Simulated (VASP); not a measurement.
**NiO: single point with PBEsol+U**

The system is NiO.

```
CELL_PARAMETERS angstrom
0.00000 2.09131 2.09131
4.18262 2.09131 2.09131
4.18262 4.18262 0.00000
ATOMIC_POSITIONS crystal
Ni 0.00000 0.00000 0.00000
Ni 0.00000 0.00000 0.50000
O 0.50000 0.50000 0.00000
O 0.50000 0.50000 0.50000
```

| Quantity | Value |
| --- | --- |
| Program | VASP 6.6.1 |
| Task | single point |
| Functional | PBEsol |
| Potentials or basis | VASP PAW PBE potentials, release 64 (Ni, O) |
| Cutoff | 600 eV |
| k mesh | 9 × 9 × 9 |
| Occupations | gaussian, width 0.05 eV |
| Spin | collinear spin, ferromagnetic start |
| Starting moments | [1.7, 1.7, 0.23, 0.23] μB |
| Hubbard terms | Ni d U = 5.5 eV |

```
Pressure                                              : -7.7 GPa
Band gap on the k mesh                                : 1.98 eV
Net moment                                            : 4.00 μB per cell
Site moments                                          : Ni +1.79; O +0.20 μB
Valence electrons inside the program's atomic spheres : Ni 9.00; O 4.99
```

Levels at points of the mesh, in eV from the valence-band top:
Spin up:
| k point | band 16 | band 17 | band 18 | band 19 | band 20 | band 21 |
| --- | --- | --- | --- | --- | --- | --- |
| (0.00, 0.00, 0.00) | -1.57 | -1.57 | -1.57 | 2.53 | 6.87 | 11.47 |
Spin down:
| k point | band 12 | band 13 | band 14 | band 15 | band 16 | band 17 |
| --- | --- | --- | --- | --- | --- | --- |
| (0.00, 0.00, 0.00) | -1.16 | -1.16 | -1.16 | 1.98 | 1.98 | 2.42 |

Eigenvalues of the final occupation matrices:
| site | spin | trace | eigenvalues |
| --- | --- | --- | --- |
| site 1 d | 1 | 5.01 | 0.98 0.98 0.98 1.03 1.03 |
| site 1 d | 2 | 3.25 | 0.15 0.15 0.98 0.98 0.98 |
| site 2 d | 1 | 5.01 | 0.98 0.98 0.98 1.03 1.03 |
| site 2 d | 2 | 3.25 | 0.15 0.15 0.98 0.98 0.98 |

Run time: 6.4 min on 1 thread of Oxide Virtual Turin-like Processor (shared host), peak memory 0.3 GiB.

Caveat: the cell stands under tension; the PAW data sets were made with another functional, which shifts forces and pressure a little; an odd mesh through Γ misses points on the zone boundary, where band edges can lie. The state reached can hang on the start; a lower one may exist.
